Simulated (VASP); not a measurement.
Here is a VASP 6.6.1 calculation.

Contents of POSCAR:

```
Tl
1.0
    0.0000000000      2.4818359778      2.4818359778
    2.4818359778      0.0000000000      2.4818359778
    2.4818359778      2.4818359778      0.0000000000
Tl
1
Direct
    0.0000000000      0.0000000000      0.0000000000
```

The input INCAR.step1:

```
PREC     = Accurate       # precision mode
ENCUT    = 520            # plane-wave cutoff, eV
ISMEAR   = -1             # smearing method
SIGMA    = 0.1            # smearing width, eV
LREAL    = F              # projectors in reciprocal space
LASPH    = T              # aspherical terms in the spheres
NELM     = 60             # most SCF steps
NBANDS   = 12             # bands
GGA      = PE             # functional
ALGO     = Normal         # electronic algorithm
EDIFF    = 1E-4           # SCF threshold, eV
LWAVE    = T              # write WAVECAR
LCHARG   = F              # write CHGCAR
```

File INCAR.step2:

```
PREC     = Accurate       # precision mode
ENCUT    = 520            # plane-wave cutoff, eV
EDIFF    = 1E-6           # SCF threshold, eV
ISMEAR   = -1             # smearing method
SIGMA    = 0.1            # smearing width, eV
LREAL    = F              # projectors in reciprocal space
LASPH    = T              # aspherical terms in the spheres
NELM     = 60             # most SCF steps
ALGO     = Normal         # electronic algorithm
ISIF     = 2              # what is computed and relaxed
LWAVE    = F              # write WAVECAR
LCHARG   = F              # write CHGCAR
METAGGA  = R2SCAN         # meta-GGA
LMIXTAU  = T            
NBANDS   = 12             # bands
ISTART   = 1
```

File KPOINTS:

```
regular mesh
0
Gamma
  12 12 12
```

Potentials or basis: VASP PAW PBE potentials, release 64 (Tl_d).

The run is started by

```console
$ cat potpaw_PBE.64/Tl_d/POTCAR > POTCAR
$ cp INCAR.step1 INCAR
$ mpirun -np 1 vasp_std > vasp.out
$ cp INCAR.step2 INCAR
$ mpirun -np 1 vasp_std > vasp.out
```

Question: Predict the pressure.

Answer: -0.7 GPa.

Question: What does it give for the band gap on the k mesh?

Answer: Zero (an odd number of electrons rules out a gap without spin polarisation).

Caveat: the PAW data sets were made with another functional, which shifts forces and pressure a little; spin-orbit coupling is left out, which moves the levels of the heavy elements.

The r2SCAN single point behind this took 1.7 min of wall time on one MPI rank of AMD EPYC 9755. The host was shared with other jobs.
